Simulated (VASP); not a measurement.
**CsBr: single point with PBEsol**

CsBr:

```
Cs Br
1.0
     4.24017    0.00000    0.00000
     0.00000    4.24017    0.00000
     0.00000    0.00000    4.24017
Cs Br
1 1
Direct
  0.00236 0.00236 0.00236
  0.50000 0.50000 0.50000
```

This cell differs from its parent crystal: 0.01, 0.01] A.

| Item | Value |
| --- | --- |
| Program | VASP 6.6.1 |
| Task | single point |
| Functional | PBEsol |
| Potentials or basis | VASP PAW PBE potentials, release 64 (Cs_sv, Br) |
| Cutoff | 500 eV |
| k mesh | 6 × 6 × 6 |
| Occupations | gaussian, width 0.01 eV |
| Spin | non-collinear spin, zero start, spin-orbit coupling |
| Starting moments | [[0.0, 0.0, 0.0], [0.0, 0.0, 0.0]] μB |
| Dipole correction | no |
| Further INCAR settings | ALGO = Normal; EDIFF = 1e-06; NBANDS = 28 |

```json
{
 "Pressure": "0.1 GPa",
 "Largest force": "0.015 eV/Å",
 "Net moment": "0.00 μB per cell",
 "Valence electrons inside the program's atomic spheres": "Cs 6.57; Br 4.86"
}
```

Forces on the atoms (eV/Å):
```
Cs  -0.009 -0.009 -0.009
Br   0.009  0.009  0.009
```

Moments on the atoms (μB; x, y, z):
```
Cs  0.00 0.00 0.00
Br  0.00 0.00 0.00
```

It took 2.9 min on 1 thread of Oxide Virtual Turin-like Processor, on a shared host, peak memory 0.37 GiB.

Caveat: the cell differs from its parent crystal (0.01, 0.01] A); the PAW data sets were made with another functional, which shifts forces and pressure a little.
